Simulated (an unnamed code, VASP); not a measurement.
TiB: VASP beside the unnamed code

```
CELL_PARAMETERS angstrom
0.00000 2.26548 2.26548
2.26548 0.00000 2.26548
2.26548 2.26548 0.00000
ATOMIC_POSITIONS crystal
Ti 0.00000 0.00000 0.00000
B 0.50000 0.50000 0.50000
```

Change from the starting cell: species swapped into the PbSe type (Fm-3m, No. 225).

Alike in both runs: functional PBE; k mesh 22 × 22 × 22; occupations gaussian, width 0.1 eV; no spin polarisation.

The unnamed code relaxed the structure, and its values are those at the end. VASP's run is a single point on that final structure, the one shown.

|  | VASP | unnamed code |
| --- | --- | --- |
| version | VASP 6.6.1 | unnamed code |
| potentials or method | VASP PAW PBE potentials, release 64 (Ti_sv, B) | scalar-relativistic, plane waves, PAW |
| plane-wave cutoff (eV) | 500 | 420 |
| valence electrons in the cell | 15 | 15 |

```csv
,VASP,unnamed code,unnamed code less VASP
gap on the k mesh at the Fermi level (eV),none,none,-
pressure (GPa),0.0,0.0,0.00
```

A gap of «none» marks a metal or a gap that the smearing closes.

Time and hardware:

- unnamed code: 75 s of wall time on 1 thread of an Intel Xeon at 2.5 GHz (Skylake/Cascade Lake), started by `dft run input.yaml --threads 1 --pin off --max-ram 2560MiB --backend cpu --events-out ev --progress --plain --runs-dir out`.

Each time is that of a single run on a shared host, so it is rough. The unnamed code's time covers its whole relaxation, of 3 steps. The unnamed code was a development build.
